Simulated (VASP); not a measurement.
Set up this calculation in VASP 6.6.1, as the native input.

```yaml
Task: single point
Functional: r2SCAN
Potentials_or_basis: VASP PAW PBE potentials, release 64 (Nb_sv)
Cutoff: 520 eV
k_mesh: 22 × 22 × 22
Occupations: gaussian, width 0.15 eV
Spin: no spin polarisation
Dipole_correction: no
Further_INCAR_settings: ALGO = Normal; EDIFF = 1e-07; NBANDS = 12
```

Nb:

```
Nb
1.0
     0.00000    1.99029    2.38835
     1.99029    0.00000    2.38835
     1.99029    1.99029    0.00000
Nb
1
Direct
  0.00000 0.00000 0.00000
```

This cell differs from its parent crystal: ratio of the length along z to the lengths across it x 1.2, volume and fractional coordinates fixed.

These files were run (other wordings do the same):

POSCAR

```
Nb
1.0
    0.0000000000      1.9902912011      2.3883494413
    1.9902912011      0.0000000000      2.3883494413
    1.9902912011      1.9902912011      0.0000000000
Nb
1
Direct
    0.0000000000      0.0000000000      0.0000000000
```

INCAR.step1

```
PREC = Accurate
ENCUT = 520
ISMEAR = 0
SIGMA = 0.15
LREAL = False
LASPH = True
NELM = 100
NBANDS = 12
GGA = PE
ALGO = Normal
EDIFF = 1E-4
LWAVE = True
LCHARG = False
```

INCAR.step2

```
PREC = Accurate
ENCUT = 520
EDIFF = 1E-7
ISMEAR = 0
SIGMA = 0.15
LREAL = False
LASPH = True
NELM = 100
ALGO = Normal
ISIF = 2
LWAVE = False
LCHARG = False
METAGGA = R2SCAN
LMIXTAU = True
NBANDS = 12
ISTART = 1
```

KPOINTS

```
Automatic mesh
0
Gamma
  22 22 22
```

Potentials or basis: VASP PAW PBE potentials, release 64 (Nb_sv).

Command:

```console
$ cat potpaw_PBE.64/Nb_sv/POTCAR > POTCAR
$ cp INCAR.step1 INCAR
$ mpirun -np 1 vasp_std > vasp.out
$ cp INCAR.step2 INCAR
$ mpirun -np 1 vasp_std > vasp.out
```

It gave:

- Pressure: -5.0 GPa
- Band gap on the k mesh: zero (an odd number of electrons rules out a gap without spin polarisation)

Caveat: the stress differs along the axes, from -8 to 1 GPa; the PAW data sets were made with another functional, which shifts forces and pressure a little.

Wall time 7.3 min on 1 thread of Intel(R) Xeon(R) 6975P-C (Granite Rapids), with other jobs on the host, peak memory 0.3 GiB.
